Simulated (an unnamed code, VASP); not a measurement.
Two plane-wave programs on HfS2

```xyz
3
Lattice="3.6666 0.0000 0.0000 -1.8333 3.1754 0.0000 0.0000 0.0000 5.9371" Properties=species:S:1:pos:R:3 pbc="T T T"
Hf    0.0000    0.0000    0.0000
S     0.0000    2.1169    1.4238
S     1.8333    1.0585    4.5133
```

Change from the starting cell: hydrostatic strain +1.0%.

Alike in both runs: task single point; functional HSE06; k mesh 6 × 6 × 4; no spin polarisation.

|  | VASP | unnamed code |
| --- | --- | --- |
| version | VASP 6.6.1 | unnamed code |
| potentials or method | VASP PAW PBE potentials, release 64 (Hf_pv, S) | plane waves, PAW |
| plane-wave cutoff (eV) | 400 | 420 |
| occupations | gaussian, width 0.01 eV | fixed |
| valence electrons in the cell | 22 | 38 |

VASP gave:

| Item | Value |
| --- | --- |
| gap on the k mesh at the Fermi level (eV) | 1.98 |
| pressure (GPa) | -1.4 |
| traceless stress, the component that is largest in VASP (GPa) | 1.35 |
| rms of the force components (eV/Å) | 0.094 |

**Question.** What did the unnamed code give for the same quantities?

**Answer.** gap on the k mesh at the Fermi level (eV): 2.00; pressure (GPa): -0.1; traceless stress, the component that is largest in VASP (GPa): 1.07; rms of the force components (eV/Å): 0.029.

Atom by atom the forces differ by 0.065 eV/Å (rms over components). VASP's potentials hold 22 valence electrons a cell and the unnamed code's 38, so a difference there can come from the potentials and not from the codes. The unnamed code's warnings: stress exchange threshold loose, stress scf threshold loose.

Spin-orbit coupling is off throughout.

Cost of the runs:

|  | VASP | unnamed code |
| --- | --- | --- |
| wall time | not given | 39 s |
| run on | 1 core | 2 threads |
| processor | Intel Xeon Platinum 8259CL (Skylake/Cascade Lake) | AMD EPYC 7R13 (Zen 3) |
| GPUs | none | 1 NVIDIA H100 GPU |
| launch command | `mpirun -np 1 vasp_std > vasp.out` | not recorded |

Each run was timed once on a shared host, so it is rough. A time includes anything else that the run computed. The unnamed code was a development build. These times show the scale of the cost.
